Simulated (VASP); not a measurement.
# C (Fd-3m) in VASP: a series of runs

The runs below take C through single point, with r2SCAN.

All numbers are computed with VASP 6.6.1; they aren't measurements. Logs are shortened: lines on timing, memory, paths and dates and some standing lists are left out, and cuts for length are marked.

## 1. The cell of the first run

Symmetry: Fd-3m, No. 227, cubic system. The conventional cell has a = 3.560 Å, b = 3.560 Å, c = 3.560 Å, α = 90.00°, β = 90.00°, γ = 90.00°. C (site symmetry -43m) has 4 C at 1.54 Å within 2.1 Å.

## 2. Single point, r2SCAN

Contents of POSCAR:

```
C
1.0
    0.0000000000      1.7801384830      1.7801384830
    1.7801384830      0.0000000000      1.7801384830
    1.7801384830      1.7801384830      0.0000000000
C
2
Direct
    0.0000000000      0.0000000000      0.0000000000
    0.2500000000      0.2500000000      0.2500000000
```

Contents of INCAR.step1:

```
SYSTEM = C
PREC     = Accurate       ! precision mode
ENCUT    = 660            ! plane-wave cutoff, eV
ISMEAR   = 0              ! smearing method
SIGMA    = 0.02           ! smearing width, eV
LREAL    = .FALSE.        ! projectors in reciprocal space
LASPH    = .TRUE.         ! aspherical terms in the spheres
NELM     = 120            ! most SCF steps
NBANDS   = 11             ! bands
GGA      = PE             ! functional
ALGO     = Normal         ! electronic algorithm
EDIFF    = 1E-5           ! SCF threshold, eV
LWAVE    = .TRUE.         ! write WAVECAR
LCHARG   = .FALSE.        ! write CHGCAR
GGA_COMPAT= .FALSE.
```

Contents of INCAR.step2:

```
SYSTEM = C
PREC     = Accurate       ! precision mode
ENCUT    = 660            ! plane-wave cutoff, eV
EDIFF    = 1E-6           ! SCF threshold, eV
ISMEAR   = 0              ! smearing method
SIGMA    = 0.02           ! smearing width, eV
LREAL    = .FALSE.        ! projectors in reciprocal space
LASPH    = .TRUE.         ! aspherical terms in the spheres
NELM     = 120            ! most SCF steps
ALGO     = Normal         ! electronic algorithm
ISIF     = 2              ! what is computed and relaxed
LWAVE    = .FALSE.        ! write WAVECAR
LCHARG   = .FALSE.        ! write CHGCAR
METAGGA  = R2SCAN         ! meta-GGA
LMIXTAU  = .TRUE.       
NBANDS   = 11             ! bands
ISTART   = 1            
GGA_COMPAT= .FALSE.
```

Contents of KPOINTS:

```
Automatic mesh
0
G
  10 10 10
  0 0 0
```

Potentials or basis: VASP PAW PBE potentials, release 64 (C).

On the command line:

```sh
$ cat potpaw_PBE.64/C/POTCAR > POTCAR
$ cp INCAR.step1 INCAR
$ mpirun -np 1 vasp_std > vasp.out
$ cp INCAR.step2 INCAR
$ mpirun -np 1 vasp_std > vasp.out
```

OUTCAR:

```text
SYSTEM = C
   PREC = Accurate
   ENCUT = 660
   EDIFF = 1E-6
   ISMEAR = 0
   LREAL = .FALSE.
   LASPH = .TRUE.
   NELM = 120
   ISIF = 2
   METAGGA = R2SCAN
   ISTART = 1

 ion  position               nearest neighbor table
   1  0.000  0.000  0.000-   2 1.54   2 1.54   2 1.54   2 1.54
   2  0.250  0.250  0.250-   1 1.54   1 1.54   1 1.54   1 1.54

  LATTYP: Found a face centered cubic cell.
 ALAT       =     3.5602769660

  Lattice vectors:

 A1 = (   0.0000000000,   1.7801384830,   1.7801384830)
 A2 = (   1.7801384830,   0.0000000000,   1.7801384830)
 A3 = (   1.7801384830,   1.7801384830,   0.0000000000)

Analysis of symmetry for initial positions (statically):
=====================================================================
 Subroutine PRICEL returns:
 Original cell was already a primitive cell.

 Routine SETGRP: Setting up the symmetry group for a
 face centered cubic supercell.

 Subroutine GETGRP returns: Found 48 space group operations
 (whereof 24 operations were pure point group operations)
 out of a pool of 48 trial point group operations.

The static configuration has the point symmetry T_d .
 The point group associated with its full space group is O_h .

Analysis of symmetry for dynamics (positions and initial velocities):
=====================================================================
 Subroutine PRICEL returns:
 Original cell was already a primitive cell.

 Routine SETGRP: Setting up the symmetry group for a
 face centered cubic supercell.

 Subroutine GETGRP returns: Found 48 space group operations
 (whereof 24 operations were pure point group operations)
 out of a pool of 48 trial point group operations.

The dynamic configuration has the point symmetry T_d .
 The point group associated with its full space group is O_h .

 Subroutine INISYM returns: Found 48 space group operations
 (whereof 24 operations are pure point group operations),
 and found     1 'primitive' translations

----------------------------------------------------------------------------------------

                                     Primitive cell

  volume of cell :      11.2821

  direct lattice vectors                    reciprocal lattice vectors
     0.000000000  1.780138483  1.780138483    -0.280877024  0.280877024  0.280877024
     1.780138483  0.000000000  1.780138483     0.280877024 -0.280877024  0.280877024
[... 91 lines left out ...]
   ISIF   =      2    stress and relaxation
   ISYM   =      2    0-nonsym 1-usesym 2-fastsym
   POTIM  = 0.5000    time-step for ionic-motion
   TEBEG  =    0.0;   TEEND  =   0.0 temperature during run
   PSTRESS=    0.0 pullay stress
   NELECT =       8.0000    total number of electrons
   NUPDOWN=      -1.0000    fix difference up-down
   EMIN   =  10.00;   EMAX   =-10.00  energy-range for DOS
   EFERMI =   0.00;   METHOD = LEGACY
   ISMEAR =     0;   SIGMA  =   0.02  broadening in eV -4-tet -1-fermi 0-gaus
   EFERMI_NEDOS =   21; number of points for ismear=-14 and -15
   IALGO  =     38    algorithm
   IMIX   =      4    mixing-type and parameters
     AMIX     =   0.40;   BMIX     =  1.00
     AMIX_MAG =   1.60;   BMIX_MAG =  1.00
  volume/ion in A,a.u.               =       5.64        38.07
  Fermi-wavevector in a.u.,A,eV,Ry     =   1.459848  2.758713 28.996149  2.131157
  Thomas-Fermi vector in A             =   2.576367
   LORBIT       =      0    0 simple, 1 ext, 2 COOP (PROOUT), +10 PAW based schemes
   METAGGA = R2SCAN    functional components
   LHFCALC =     F    Hartree Fock is set to
   AEXX    =    0.0000 exact exchange contribution
   IVDW    =     0    specifies the selected vdW correction
   LEPSILON=     F    determine dielectric tensor
   LRPA    =     F    only Hartree local field effects (RPA)
 non-spin polarized calculation
 Gauss-broadening in eV      SIGMA  =   0.02
  energy-cutoff  :      660.00
  volume of cell :       11.28
 maximum number of plane-waves:       444
 NGX is ok and might be reduce to    24

 number of electron       8.0000000 magnetization

 Free energy of the ion-electron system (eV)
  ---------------------------------------------------
  ext. energy  EPLUGINS =         0.00000000
  ---------------------------------------------------
  free energy    TOTEN  =       -19.66908828 eV

  energy without entropy =      -19.66908828  energy(sigma->0) =      -19.66908828

 E-fermi :   9.8977     XC(G=0): -14.2867

 val. band max:        9.7890308410   @ k =   0.0000   0.0000   0.0000
 cond. band min:      14.1702407876   @ k =   0.4000   0.4000   0.0000
 fundamental gap:      4.3812099466
 Fermi energy:         9.8977087735

 k-point     1 :       0.0000    0.0000    0.0000
  band No.  band energies     occupation
      1     -12.9800      2.00000
      2       9.7890      2.00000
      3       9.7890      2.00000
      4       9.7890      2.00000
      5      15.6400      0.00000
      6      15.6400      0.00000
      7      15.6400      0.00000
      8      23.7366      0.00000
      9      30.2624      0.00000
     10      37.2391      0.00000
     11      37.2391      0.00000
[... 309 lines left out ...]
 k-point    24 :       0.4000    0.3000    0.0000
  band No.  band energies     occupation
      1      -8.1692      2.00000
      2       1.1347      2.00000
      3       3.4370      2.00000
      4       4.0904      2.00000
      5      14.8229      0.00000
      6      18.2373      0.00000
      7      24.7740      0.00000
      8      24.8237      0.00000
      9      32.8340      0.00000
     10      34.1634      0.00000
     11      41.9156      0.00000

 [... further k-points ...]

------------------------ aborting loop because EDIFF is reached ----------------------------------------

  FORCE on cell =-STRESS in cart. coord.  units (eV):
  Direction    XX          YY          ZZ          XY          YZ          ZX
  --------------------------------------------------------------------------------------
  -------------------------------------------------------------------------------------
  Total        0.0097678      0.0097678      0.0097678     -0.0000000     -0.0000000     -0.0000000
  in kB        1.3871310      1.3871310      1.3871310     -0.0000000     -0.0000000     -0.0000000
  external PRESSURE =       1.3871310 kB  Pullay stress =       0.0000000 kB

 VOLUME and BASIS-vectors are now :
 -----------------------------------------------------------------------------
  energy-cutoff  :      660.00
  volume of cell :       11.28
      direct lattice vectors                 reciprocal lattice vectors
     0.000000000  1.780138483  1.780138483    -0.280877024  0.280877024  0.280877024
     1.780138483  0.000000000  1.780138483     0.280877024 -0.280877024  0.280877024
     1.780138483  1.780138483  0.000000000     0.280877024  0.280877024 -0.280877024

 POSITION                                       TOTAL-FORCE (eV/Angst)
 -----------------------------------------------------------------------------------
      0.00000      0.00000      0.00000        -0.000000     -0.000000     -0.000000
      0.89007      0.89007      0.89007         0.000000      0.000000      0.000000
 -----------------------------------------------------------------------------------
    total drift:                               -0.000000      0.000000      0.000000

  FREE ENERGIE OF THE ION-ELECTRON SYSTEM (eV)
  ---------------------------------------------------
  free  energy   TOTEN  =       -19.6690882835 eV

  energy  without entropy=      -19.6690882835  energy(sigma->0) =      -19.66908828
```

OUTCAR.step1:

```text
SYSTEM = C
   PREC = Accurate
   ENCUT = 660
   ISMEAR = 0
   LREAL = .FALSE.
[... 561 lines left out ...]
      0.00000      0.00000      0.00000         0.000000      0.000000     -0.000000
      0.89007      0.89007      0.89007        -0.000000     -0.000000      0.000000
 -----------------------------------------------------------------------------------
    total drift:                               -0.000000      0.000000      0.000000

  FREE ENERGIE OF THE ION-ELECTRON SYSTEM (eV)
  ---------------------------------------------------
  free  energy   TOTEN  =       -18.1928200114 eV

  energy  without entropy=      -18.1928200114  energy(sigma->0) =      -18.19282001
```

OSZICAR.step1:

```text
N       E                     dE             d eps       ncg     rms          rms(c)
DAV:   1     0.517044798152E+01    0.51704E+01   -0.57243E+03  1042   0.875E+02
DAV:   2    -0.183384807626E+02   -0.23509E+02   -0.22812E+02  1314   0.141E+02
DAV:   3    -0.188395713515E+02   -0.50109E+00   -0.50001E+00  1233   0.162E+01
DAV:   4    -0.188403784554E+02   -0.80710E-03   -0.80708E-03  1117   0.826E-01
DAV:   5    -0.188403794512E+02   -0.99574E-06   -0.99573E-06  1192   0.281E-02    0.557E+00
DAV:   6    -0.183545322004E+02    0.48585E+00   -0.25328E-01  1055   0.355E+00    0.332E+00
DAV:   7    -0.181909471671E+02    0.16359E+00   -0.31026E-01  1114   0.398E+00    0.758E-01
DAV:   8    -0.181927608045E+02   -0.18136E-02   -0.87523E-03  1070   0.705E-01    0.436E-02
DAV:   9    -0.181927990241E+02   -0.38220E-04   -0.61006E-05  1241   0.631E-02    0.242E-02
DAV:  10    -0.181928199636E+02   -0.20939E-04   -0.15583E-05  1087   0.349E-02    0.520E-03
DAV:  11    -0.181928200114E+02   -0.47893E-07   -0.24133E-07   547   0.455E-03
   1 F= -.18192820E+02 E0= -.18192820E+02  d E =-.632790E-52
```

It took 30 s on 1 thread of Intel Xeon (Emerald Rapids), shared host; peak memory 0.13 GiB.

Results:

- Free energy: -19.6691 eV
- Pressure: 0.1 GPa
- Band gap on the k mesh: 4.38 eV (least direct gap 5.85 eV)

Caveat: the PAW data sets were made with another functional, which shifts forces and pressure a little.

## 3. Single point, r2SCAN

POSCAR is that of step 2.

Contents of INCAR.step1:

```
SYSTEM = C
ALGO = Normal
EDIFF = 1E-5
ENCUT = 660
GGA = PE
GGA_COMPAT = .False.
ISMEAR = 0
LASPH = .True.
LCHARG = .False.
LREAL = .False.
LWAVE = .True.
NBANDS = 11
NELM = 120
PREC = Accurate
SIGMA = 0.01
```

Contents of INCAR.step2:

```
SYSTEM = C
ALGO = Normal
EDIFF = 1E-6
ENCUT = 660
GGA_COMPAT = .False.
ISIF = 2
ISMEAR = 0
ISTART = 1
LASPH = .True.
LCHARG = .True.
LELF = .True.
LMIXTAU = .True.
LREAL = .False.
LVHAR = .True.
LWAVE = .False.
METAGGA = R2SCAN
NBANDS = 11
NELM = 120
PREC = Accurate
SIGMA = 0.01
```

Contents of KPOINTS:

```
k-points
0
Gamma
  10 10 10
  0 0 0
```

Potentials or basis: VASP PAW PBE potentials, release 64 (C).

On the command line:

```sh
$ cat potpaw_PBE.64/C/POTCAR > POTCAR
$ cp INCAR.step1 INCAR
$ mpirun -np 1 vasp_std > vasp.out
$ cp INCAR.step2 INCAR
$ mpirun -np 1 vasp_std > vasp.out
```

It took 28 s on 1 thread of Intel Xeon 8481C, shared host; peak memory 0.13 GiB.

The run converged. Its results:

```yaml
Free_energy: -19.6691 eV
Pressure: 0.1 GPa
Band_gap_on_the_k_mesh: 4.38 eV (least direct gap 5.85 eV)
```

Levels at points of the mesh, in eV from the valence-band top:
```tsv
k point	band 2	band 3	band 4	band 5	band 6	band 7
(0.00, 0.00, 0.00)	0.00	0.00	0.00	5.85	5.85	5.85
(0.50, 0.00, 0.00)	-14.11	-2.99	-2.99	8.90	8.90	9.20
(0.50, 0.50, 0.00)	-13.63	-6.69	-6.69	5.01	5.01	17.96
```

Caveat: the PAW data sets were made with another functional, which shifts forces and pressure a little.
